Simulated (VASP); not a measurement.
## Zn: relaxation of cell and atoms with revPBE

Zn:

```
Zn
1.0
     2.54208    0.00000    0.00000
     0.00000    2.54208    0.00000
     0.00000    0.00000    2.54208
Zn
1
Direct
  0.00000 0.00000 0.00000
```

This isn't the form of Zn at room conditions, which is hcp.

| Quantity | Value |
| --- | --- |
| Program | VASP 6.6.1 |
| Task | relaxation of cell and atoms |
| Functional | revPBE |
| Potentials or basis | VASP PAW PBE potentials, release 64 (Zn) |
| Cutoff | 500 eV |
| k mesh | 12 × 12 × 12 |
| Occupations | fermi-dirac, width 0.1 eV |
| Spin | no spin polarisation |
| Dipole correction | no |
| Further INCAR settings | ALGO = Normal; EDIFF = 1e-07; IBRION = 2; EDIFFG = -0.01; NSW = 80; ISIF = 3 |

| Quantity | Value |
| --- | --- |
| Relaxed volume | 18.89 Å³/atom |
| Relaxed cell | a = 2.663 Å, b = 2.663 Å, c = 2.663 Å, α = 90.00°, β = 90.00°, γ = 90.00° |
| Space group after relaxing (to 0.1 Å) | Pm-3m (No. 221) |
| Energy gained by relaxing | 57.2 meV/atom |
| Ionic steps | 3 |
| Pressure after relaxing | -0.1 GPa |
| Band gap on the k mesh | zero (bands 6 and 7 overlap by 8.01 eV) |

Step by step:
```csv
step,energy change (eV),largest force (eV/Å),pressure (GPa),volume (Å³)
1,0.0000,0.0000,8.64,16.43
2,-0.0568,0.0000,0.58,18.63
3,-0.0572,0.0000,-0.05,18.89
```

Final structure:
```cif
data_structure
_symmetry_space_group_name_H-M 'P 1'
_symmetry_Int_Tables_number 1
_cell_length_a 2.6631
_cell_length_b 2.6631
_cell_length_c 2.6631
_cell_angle_alpha 90.000
_cell_angle_beta 90.000
_cell_angle_gamma 90.000
_cell_volume 18.89
loop_
_atom_site_label
_atom_site_type_symbol
_atom_site_fract_x
_atom_site_fract_y
_atom_site_fract_z
_atom_site_occupancy
Zn1 Zn 0.00000 0.00000 0.00000 1
```

Levels at points of the mesh, in eV from the Fermi level:
| k point | band 2 | band 3 | band 4 | band 5 | band 6 | band 7 | band 8 | band 9 | band 10 |
| --- | --- | --- | --- | --- | --- | --- | --- | --- | --- |
| (0.00, 0.00, 0.00) | -7.78 | -7.78 | -6.71 | -6.71 | -6.71 | 11.93 | 11.93 | 11.93 | 14.77 |
| (0.50, 0.00, 0.00) | -7.57 | -7.02 | -7.02 | -6.69 | -2.90 | -2.62 | 16.22 | 16.22 | 18.79 |
| (0.50, 0.50, 0.00) | -7.49 | -6.97 | -6.97 | -6.46 | 1.42 | 1.42 | 2.30 | 6.03 | 20.88 |
| (0.50, 0.50, 0.50) | -7.53 | -7.53 | -6.45 | -6.45 | 5.39 | 5.39 | 5.39 | 8.97 | 10.41 |

Run time: 24 s on 1 thread of Intel Xeon 8481C (shared host), peak memory 0.13 GiB.

Caveat: the PAW data sets were made with another functional, which shifts forces and pressure a little.
